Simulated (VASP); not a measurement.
Set up this calculation in VASP 6.6.1, as the native input.

| Quantity | Value |
| --- | --- |
| Task | single point |
| Functional | PBEsol |
| Potentials or basis | VASP PAW PBE potentials, release 64 (K_sv) |
| Cutoff | 520 eV |
| k mesh | 10 × 10 × 6 |
| Occupations | gaussian, width 0.1 eV |
| Spin | no spin polarisation |
| Dipole correction | no |
| Further INCAR settings | ALGO = Fast; EDIFF = 1e-07; NBANDS = 16 |

The structure of K lies in POSCAR:

```
K
1.0
    4.4144247520      0.0000000000      0.0000000000
   -0.0015065291      4.4190526552      0.0000000000
   -2.1457294154     -2.1873041691      8.0101231435
K
2
Direct
    0.3688105000      0.6209596000      0.7506401400
    0.6821587684      0.3790404000      0.2493598600
```

These files were run (other wordings do the same):

INCAR

```
PREC = Accurate ; ENCUT = 520
EDIFF = 1E-7 ; ISMEAR = 0
SIGMA = 0.1 ; LREAL = False
LASPH = True ; NELM = 60
ALGO = Fast ; ISIF = 2
LWAVE = False ; LCHARG = True
GGA = PS ; LELF = True
LVHAR = True ; NBANDS = 16
```

KPOINTS

```
regular mesh
0
Gamma
  10 10 6
```

Potentials or basis: VASP PAW PBE potentials, release 64 (K_sv).

Run with:

```console
$ cat potpaw_PBE.64/K_sv/POTCAR > POTCAR
$ mpirun -np 1 vasp_std > vasp.out
```

Results of the run:

```json
{
 "Pressure": "-0.2 GPa",
 "Band gap on the k mesh": "zero (bands 9 and 10 overlap by 2.74 eV)"
}
```

Caveat: the PAW data sets were made with another functional, which shifts forces and pressure a little.

Run time: 16 min on 1 thread of Intel Xeon 8259CL (shared host), peak memory 0.72 GiB.
